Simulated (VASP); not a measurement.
# PbO (Pm-3m) in VASP: a series of runs, part 3 of 3

VASP 6.6.1. The steps go on from the part before.

### Step 5. Single point, PBE

The input, INCAR:

```
SYSTEM = PbO
  PREC = Accurate
  ENCUT = 600
  EDIFF = 1E-6
  ISMEAR = 1
  SIGMA = 0.0866
  LREAL = .False.
  LASPH = .True.
  NELM = 120
  ALGO = Normal
  ISIF = 2
  LWAVE = .False.
  LCHARG = .False.
  GGA = PE
  NBANDS = 17
  GGA_COMPAT = .False.
```

The input, KPOINTS:

```
Automatic mesh
0
Gamma
  6 6 6
  0 0 0
```

The input, POSCAR:

```
PbO
1.0
    3.1793716482      0.0000000000      0.0000000000
    0.0000000000      3.1793716482      0.0000000000
    0.0000000000      0.0000000000      3.1793716482
Pb O
1 1
Direct
    0.0000000000      0.0000000000      0.0000000000
    0.5000000000      0.5000000000      0.5000000000
```

Potentials or basis: VASP PAW PBE potentials, release 64 (Pb_d, O).

Command:

```sh
$ cat potpaw_PBE.64/Pb_d/POTCAR potpaw_PBE.64/O/POTCAR > POTCAR
$ mpirun -np 1 vasp_std > vasp.out
```

OUTCAR:

```text
SYSTEM = PbO
   PREC = Accurate
   ENCUT = 600
   EDIFF = 1E-6
   ISMEAR = 1
   LREAL = .False.
   LASPH = .True.
   NELM = 120
   ISIF = 2
   GGA = PE

 ion  position               nearest neighbor table
   1  0.000  0.000  0.000-   2 2.75   2 2.75   2 2.75   2 2.75   2 2.75   2 2.75   2 2.75   2 2.75

   2  0.500  0.500  0.500-   1 2.75   1 2.75   1 2.75   1 2.75   1 2.75   1 2.75   1 2.75   1 2.75

  LATTYP: Found a simple cubic cell.
 ALAT       =     3.1793716482

  Lattice vectors:

 A1 = (   3.1793716482,   0.0000000000,   0.0000000000)
 A2 = (   0.0000000000,   3.1793716482,   0.0000000000)
 A3 = (   0.0000000000,   0.0000000000,   3.1793716482)

Analysis of symmetry for initial positions (statically):
=====================================================================
 Subroutine PRICEL returns:
 Original cell was already a primitive cell.

 Routine SETGRP: Setting up the symmetry group for a
 simple cubic supercell.

 Subroutine GETGRP returns: Found 48 space group operations
 (whereof 48 operations were pure point group operations)
 out of a pool of 48 trial point group operations.

The static configuration has the point symmetry O_h .

Analysis of symmetry for dynamics (positions and initial velocities):
=====================================================================
 Subroutine PRICEL returns:
 Original cell was already a primitive cell.

 Routine SETGRP: Setting up the symmetry group for a
 simple cubic supercell.

 Subroutine GETGRP returns: Found 48 space group operations
 (whereof 48 operations were pure point group operations)
 out of a pool of 48 trial point group operations.

The dynamic configuration has the point symmetry O_h .

 Subroutine INISYM returns: Found 48 space group operations
 (whereof 48 operations are pure point group operations),
 and found     1 'primitive' translations

[... 106 lines left out ...]
   IALGO  =     38    algorithm
   IMIX   =      4    mixing-type and parameters
     AMIX     =   0.40;   BMIX     =  1.00
     AMIX_MAG =   1.60;   BMIX_MAG =  1.00
  volume/ion in A,a.u.               =      16.07       108.44
  Fermi-wavevector in a.u.,A,eV,Ry     =   1.397688  2.641247 26.579408  1.953531
  Thomas-Fermi vector in A             =   2.520920
   LORBIT       =      0    0 simple, 1 ext, 2 COOP (PROOUT), +10 PAW based schemes
   GGA     = PE    functional components
   LHFCALC =     F    Hartree Fock is set to
   AEXX    =    0.0000 exact exchange contribution
   IVDW    =     0    specifies the selected vdW correction
   LEPSILON=     F    determine dielectric tensor
   LRPA    =     F    only Hartree local field effects (RPA)
 non-spin polarized calculation
 Methfessel and Paxton  Order N= 1 SIGMA  =   0.09
  energy-cutoff  :      600.00
  volume of cell :       32.14
 maximum number of plane-waves:      1108
 NGX is ok and might be reduce to    28

 number of electron      19.9999999 magnetization

 Free energy of the ion-electron system (eV)
  ---------------------------------------------------
  ext. energy  EPLUGINS =         0.00000000
  ---------------------------------------------------
  free energy    TOTEN  =        -9.74404007 eV

  energy without entropy =       -9.74564379  energy(sigma->0) =       -9.74457464

 E-fermi :   7.0034     XC(G=0): -11.3224

 val. band max:        6.9389437784   @ k =   0.3333   0.1667   0.0000
 cond. band min:       7.5812766364   @ k =   0.5000   0.0000   0.0000
 fundamental gap:      0.6423328580
 Fermi energy:         7.0034159473

 k-point     1 :       0.0000    0.0000    0.0000
  band No.  band energies     occupation
      1     -10.0351      2.00000
      2      -9.6221      2.00000
      3      -9.6221      2.00000
      4      -8.9200      2.00000
      5      -8.9200      2.00000
      6      -8.9200      2.00000
[... 377 lines left out ...]
      4      -8.7568      2.00000
      5      -8.7568      2.00000
      6      -8.6901      2.00000
[... 9 lines left out ...]
     16      20.5946      0.00000
     17      26.1355      0.00000

------------------------ aborting loop because EDIFF is reached ----------------------------------------

  FORCE on cell =-STRESS in cart. coord.  units (eV):
  Direction    XX          YY          ZZ          XY          YZ          ZX
  --------------------------------------------------------------------------------------
  -------------------------------------------------------------------------------------
  Total        0.6343211      0.6343211      0.6343211      0.0000000     -0.0000000      0.0000000
  in kB       31.6224760     31.6224760     31.6224760      0.0000000     -0.0000000      0.0000000
  external PRESSURE =      31.6224760 kB  Pullay stress =       0.0000000 kB

 VOLUME and BASIS-vectors are now :
 -----------------------------------------------------------------------------
  energy-cutoff  :      600.00
  volume of cell :       32.14
      direct lattice vectors                 reciprocal lattice vectors
     3.179371648  0.000000000  0.000000000     0.314527558  0.000000000  0.000000000
     0.000000000  3.179371648  0.000000000     0.000000000  0.314527558  0.000000000
     0.000000000  0.000000000  3.179371648     0.000000000  0.000000000  0.314527558

 POSITION                                       TOTAL-FORCE (eV/Angst)
 -----------------------------------------------------------------------------------
      0.00000      0.00000      0.00000         0.000000      0.000000      0.000000
      1.58969      1.58969      1.58969         0.000000      0.000000      0.000000
 -----------------------------------------------------------------------------------
    total drift:                               -0.000000      0.000000      0.000000

  FREE ENERGIE OF THE ION-ELECTRON SYSTEM (eV)
  ---------------------------------------------------
  free  energy   TOTEN  =        -9.7440400668 eV

  energy  without entropy=       -9.7456437923  energy(sigma->0) =       -9.74457464
```

OSZICAR:

```text
N       E                     dE             d eps       ncg     rms          rms(c)
DAV:   1     0.178079118813E+03    0.17808E+03   -0.11271E+04   688   0.162E+03
DAV:   2     0.663549527692E+00   -0.17742E+03   -0.16920E+03   738   0.377E+02
DAV:   3    -0.116969291555E+02   -0.12360E+02   -0.12283E+02   794   0.105E+02
DAV:   4    -0.119485883082E+02   -0.25166E+00   -0.25151E+00   876   0.151E+01
DAV:   5    -0.119560358810E+02   -0.74476E-02   -0.74469E-02   933   0.256E+00    0.844E+00
DAV:   6    -0.100963204071E+02    0.18597E+01   -0.13133E+01   928   0.278E+01    0.512E+00
DAV:   7    -0.976860666659E+01    0.32771E+00   -0.18119E+00   819   0.107E+01    0.147E+00
DAV:   8    -0.978263670094E+01   -0.14030E-01   -0.47498E-01   846   0.712E+00    0.142E+00
DAV:   9    -0.974374781836E+01    0.38889E-01   -0.67686E-02   880   0.347E+00    0.150E-01
DAV:  10    -0.974418498935E+01   -0.43717E-03   -0.47217E-03   842   0.567E-01    0.986E-02
DAV:  11    -0.974412265505E+01    0.62334E-04   -0.12833E-03   750   0.276E-01    0.799E-02
DAV:  12    -0.974403967231E+01    0.82983E-04   -0.15828E-04   765   0.113E-01    0.448E-03
DAV:  13    -0.974404006675E+01   -0.39444E-06   -0.37181E-06   930   0.152E-02
   1 F= -.97440401E+01 E0= -.97445746E+01  d E =0.160373E-02
```

stdout:

```text
POSCAR found type information on POSCAR PbO
 POSCAR found :  2 types and       2 ions
 scaLAPACK will be used
 LDA part: xc-table for (Slater+PW92), standard interpolation
 POSCAR, INCAR and KPOINTS ok, starting setup
 FFT: planning ... GRIDC
 FFT: planning ... GRID_SOFT
 FFT: planning ... GRID
 WAVECAR not read
 entering main loop
```

It took 25 s on 1 thread of Intel Xeon 8481C, shared host; peak memory 0.16 GiB.

What came out:

- Free energy: -9.7440 eV
- Pressure: 3.2 GPa
- Band gap on the k mesh: 0.64 eV (least direct gap 0.76 eV)

Levels at points of the mesh, in eV from the valence-band top:
| k point | band 6 | band 7 | band 8 | band 9 | band 10 | band 11 | band 12 | band 13 | band 14 | band 15 |
| --- | --- | --- | --- | --- | --- | --- | --- | --- | --- | --- |
| (0.00, 0.00, 0.00) | -15.86 | -8.05 | -1.50 | -1.50 | -1.50 | 8.97 | 8.97 | 8.97 | 10.08 | 10.08 |
| (0.50, 0.00, 0.00) | -15.84 | -8.81 | -0.69 | -0.69 | -0.11 | 0.64 | 8.18 | 8.18 | 11.33 | 13.65 |
| (0.50, 0.50, 0.00) | -14.92 | -5.61 | -4.29 | -4.29 | -0.69 | 4.29 | 4.29 | 10.16 | 11.14 | 16.50 |
| (0.50, 0.50, 0.50) | -15.63 | -3.01 | -1.95 | -1.95 | -1.95 | 1.05 | 1.05 | 1.05 | 13.66 | 13.66 |

Caveat: the cell stands under pressure; the structure was generated, so it needn't be the stable form of PbO; spin-orbit coupling is left out, which moves the levels of the heavy elements. A k mesh can miss the band edges.

### Step 6. The runs side by side

```tsv
level	potentials or basis	k mesh	cutoff (eV)	smearing	grid for exact exchange (PRECFOCK)	share of exact exchange	screening parameter	gap on the mesh (eV)	pressure (GPa)
LDA	VASP PAW LDA potentials, release 64 (Pb_d, O)	4 × 4 × 4	600	gaussian 0.01 eV	-	-	-	0.67	-5.7
PBE	VASP PAW PBE potentials, release 64 (Pb_d, O)	4 × 4 × 4	600	gaussian 0.01 eV	-	-	-	0.66	2.9
HSE06	VASP PAW PBE potentials, release 64 (Pb_d, O)	4 × 4 × 4	520	gaussian 0.01 eV	Normal	0.25	0.2079 1/Å	0.39	-1.2
PBE	VASP PAW PBE potentials, release 64 (Pb_d, O)	6 × 6 × 6	600	methfessel-paxton 0.0866 eV	-	-	-	0.64	3.2
```

Alike in all rows: task single point; no spin polarisation; cell as given.

Caveats: some runs use coarse meshes; the structure was generated, so it needn't be the stable form of PbO; spin-orbit coupling is left out, which moves the levels of the heavy elements; the PAW data sets were made with another functional, which shifts forces and pressure a little (at least some runs); the cell stands under pressure (at least some runs).

Absolute energies hang on the potentials; compare differences alone.
